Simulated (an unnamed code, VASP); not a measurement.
# One calculation of PbO2, two programs

File INCAR:

```
ALGO     = Normal         # electronic algorithm
EDIFF    = 1E-6           # SCF threshold, eV
ENCUT    = 520            # plane-wave cutoff, eV
GGA      = PE             # functional
ISIF     = 2              # what is computed and relaxed
ISMEAR   = -1             # smearing method
LASPH    = True           # aspherical terms in the spheres
LCHARG   = False          # write CHGCAR
LREAL    = False          # projectors in reciprocal space
LWAVE    = False          # write WAVECAR
NBANDS   = 35             # bands
NELM     = 80             # most SCF steps
PREC     = Accurate       # precision mode
SIGMA    = 0.02           # smearing width, eV
```

KPOINTS

```
k-points
0
Gamma
  6 6 8
```

File POSCAR:

```
PbO2
1.0
    4.9838461250      0.0000000000      0.0000000000
    0.0000000000      4.9838461250      0.0000000000
    0.0000000000      0.0000000000      3.4076223136
Pb O
2 4
Direct
    0.0000000000      0.0000000000      0.0000000000
    0.5000000000      0.5000000000      0.5000000000
    0.3072128126      0.3072128126      0.0000000000
    0.1927871874      0.8072128126      0.5000000000
    0.8072128126      0.1927871874      0.5000000000
    0.6927871874      0.6927871874      0.0000000000
```

Input for the unnamed code:

```yaml
crystal:
  lattice:
    - [4.983846125, 0.0, 0.0]
    - [0.0, 4.983846125, 0.0]
    - [0.0, 0.0, 3.4076223136]
  atoms:
    - { symbol: Pb, position: [0.0, 0.0, 0.0] }
    - { symbol: Pb, position: [0.5, 0.5, 0.5] }
    - { symbol: O, position: [0.3072128126, 0.3072128126, 0.0] }
    - { symbol: O, position: [0.1927871874, 0.8072128126, 0.5] }
    - { symbol: O, position: [0.8072128126, 0.1927871874, 0.5] }
    - { symbol: O, position: [0.6927871874, 0.6927871874, 0.0] }
kpoints:
  mp_grid: { grid: [6, 6, 8] }
  band_path:
    path:
      - [[0.0, 0.0, 0.0], [2.06229767747e-50, 0.5, 0.0], [0.5, 0.5, 0.0], [0.0, 0.0, 0.0], [0.0, 0.0, 0.5], [2.06229767747e-50, 0.5, 0.5], [0.5, 0.5, 0.5], [0.0, 0.0, 0.5]]
      - [[2.06229767747e-50, 0.5, 0.0], [2.06229767747e-50, 0.5, 0.5]]
      - [[0.5, 0.5, 0.0], [0.5, 0.5, 0.5]]
    npoints: 10
hamiltonian:
  xc: pbe
scf:
  occupations: { method: fermi_dirac, width: 0.02 }
  n_extra_bands: 5
output:
  forces: true
  stress: true
  eigenvalues: true
```

Alike in both runs: task single point; functional PBE; k mesh 6 × 6 × 8; occupations fermi-dirac, width 0.02 eV; no spin polarisation.

|  | VASP | unnamed code |
| --- | --- | --- |
| version | VASP 6.6.1 | unnamed code |
| potentials or method | VASP PAW PBE potentials, release 64 (Pb_d, O) | plane waves, PAW |
| plane-wave cutoff (eV) | 520 | 420 |
| valence electrons in the cell | 52 | 52 |

```csv
,VASP,unnamed code,unnamed code less VASP
pressure (GPa),6.6,6.3,-0.27
"traceless stress, the component that is largest in VASP (GPa)",0.82,0.71,-0.113
rms of the force components (eV/Å),0.014,0.010,-0.0046
```

Atom by atom the forces differ by 0.005 eV/Å (rms over components). The functional is the same, so the differences come from potentials, cutoffs and numerics.

Spin-orbit coupling is off throughout.

Run times:

- unnamed code: 2.2 s of wall time on 4 threads of an Intel Xeon 6975P-C (Granite Rapids), started by `dft run input.yaml --threads 4 --pin off --max-ram 7372MiB --backend cpu --events-out ev --progress --plain --runs-dir out`.

Each time is that of a single run on a shared host, so it is rough. A time includes anything else that the run computed. The unnamed code was a development build.
